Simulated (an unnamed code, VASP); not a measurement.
**TiO2: VASP beside the unnamed code**

File POSCAR:

```
TiO2
1.0
    0.0000000000      2.3968272404      2.3968272404
    2.5236194014      0.0000000000      2.3968272404
    2.5236194014      2.3968272404      0.0000000000
Ti O
1 2
Direct
    0.0000000000      0.0000000000      0.0000000000
    0.2500000000      0.2500000000      0.2500000000
    0.7500000000      0.7500000000      0.7500000000
```

INCAR.step1

```
SYSTEM = TiO2
  ALGO = Normal
  EDIFF = 1E-5
  ENCUT = 520
  GGA = PE
  ISIF = 2
  ISMEAR = 0
  KPAR = 4
  LASPH = .True.
  LREAL = .False.
  LWAVE = .True.
  NBANDS = 19
  NELM = 80
  PREC = Accurate
  SIGMA = 0.01
```

Contents of INCAR.step2:

```
SYSTEM = TiO2
  ALGO = Normal
  EDIFF = 1E-6
  ENCUT = 520
  GGA = PE
  HFSCREEN = 0.2079
  ISIF = 2
  ISMEAR = 0
  ISTART = 1
  KPAR = 4
  LASPH = .True.
  LCHARG = .True.
  LHFCALC = .True.
  LREAL = .False.
  LVHAR = .True.
  LWAVE = .False.
  NBANDS = 19
  NELM = 80
  PREC = Accurate
  PRECFOCK = Normal
  SIGMA = 0.01
```

File KPOINTS:

```
k-points
0
Gamma
  6 6 6
  0 0 0
```

Input for the unnamed code:

```yaml
crystal:
  lattice:
    - [0.0, 2.3968272404, 2.3968272404]
    - [2.5236194014, 0.0, 2.3968272404]
    - [2.5236194014, 2.3968272404, 0.0]
  atoms:
    - { symbol: Ti, position: [0.0, 0.0, 0.0] }
    - { symbol: O, position: [0.25, 0.25, 0.25] }
    - { symbol: O, position: [0.75, 0.75, 0.75] }
kpoints:
  mp_grid: { grid: [6, 6, 6] }
  band_path:
    path:
      - [0.0, 0.0, 0.0]
      - [0.5, 0.0, 0.5]
      - [0.625, 0.25, 0.625]
      - [0.375, 0.375, 0.75]
      - [0.5, 0.5, 0.5]
      - [0.5, 0.25, 0.75]
    npoints: 1
hamiltonian:
  xc: hse06
scf:
  occupations: { method: fixed }
  n_extra_bands: 4
output:
  forces: true
  stress: true
  eigenvalues: true
```

Change from the starting cell: uniaxial_x strain +5.3%.

Alike in both runs: task single point; functional HSE06; k mesh 6 × 6 × 6; no spin polarisation.

|  | VASP | unnamed code |
| --- | --- | --- |
| version | VASP 6.6.1 | unnamed code |
| potentials or method | VASP PAW PBE potentials, release 64 (Ti_sv, O) | plane waves, PAW |
| plane-wave cutoff (eV) | 520 | 420 |
| occupations | gaussian, width 0.01 eV | fixed |
| valence electrons in the cell | 24 | 24 |

The unnamed code gave:

| Property | Result |
| --- | --- |
| gap on the k mesh at the Fermi level (eV) | 2.18 |
| pressure (GPa) | -16.2 |
| traceless stress, the component that is largest in VASP (GPa) | -19.13 |

Which values does VASP return?

gap on the k mesh at the Fermi level (eV): 2.15; pressure (GPa): -15.4; traceless stress, the component that is largest in VASP (GPa): -19.07.

The unnamed code's warnings: stress exchange threshold loose, stress scf threshold loose.

Run times:

- unnamed code: 11 s of wall time on 4 threads (processor not recorded), started by `dft run input.yaml --threads 4 --pin off --max-ram 3686MiB --backend cpu --events-out ev --progress --plain --runs-dir out`.

Each run was timed once on a host shared with other jobs, which can slow it. A run may also have computed things that aren't shown. The unnamed code was a development build.
